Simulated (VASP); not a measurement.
A run of VASP 6.6.1 is set up as follows.

Contents of INCAR:

```
ALGO = Normal
DIPOL = 0.5 0.5 0.333
EDIFF = 1E-6
ENCUT = 400
GGA_COMPAT = False
IDIPOL = 3
ISIF = 2
ISMEAR = -1
LASPH = True
LCHARG = False
LDIPOL = True
LREAL = False
LWAVE = False
NBANDS = 16
NELM = 120
NELMDL = -8
PREC = Accurate
SIGMA = 0.02
```

Contents of KPOINTS:

```
k-points
0
Gamma
  6 6 1
```

File POSCAR:

```
GaSb
1.0
    4.2678853126      0.0000000000      0.0000000000
   -2.1339426563      3.6960971012      0.0000000000
    0.0000000000      0.0000000000     24.6000000000
Ga Sb
1 1
Direct
    0.3333333333      0.6666666667      0.3200048655
    0.6666666667      0.3333333333      0.3466618011
```

Potentials or basis: VASP PAW LDA potentials, release 64 (Ga_d, Sb).

Run with:

```console
$ cat potpaw_LDA.64/Ga_d/POTCAR potpaw_LDA.64/Sb/POTCAR > POTCAR
$ mpirun -np 1 vasp_std > vasp.out
```

(1) Predict the largest force.

(2) What does it give for the band gap on the k mesh?

Results:

(1) 0.013 eV/Å.

(2) 1.03 eV.

Caveat: spin-orbit coupling is left out, which moves the levels of the heavy elements.

Cost: the LDA single point behind this (2 atoms in its input) took 48 s of wall time on one MPI rank of Intel Xeon 8481C. The host was shared with other jobs, which can slow a run.
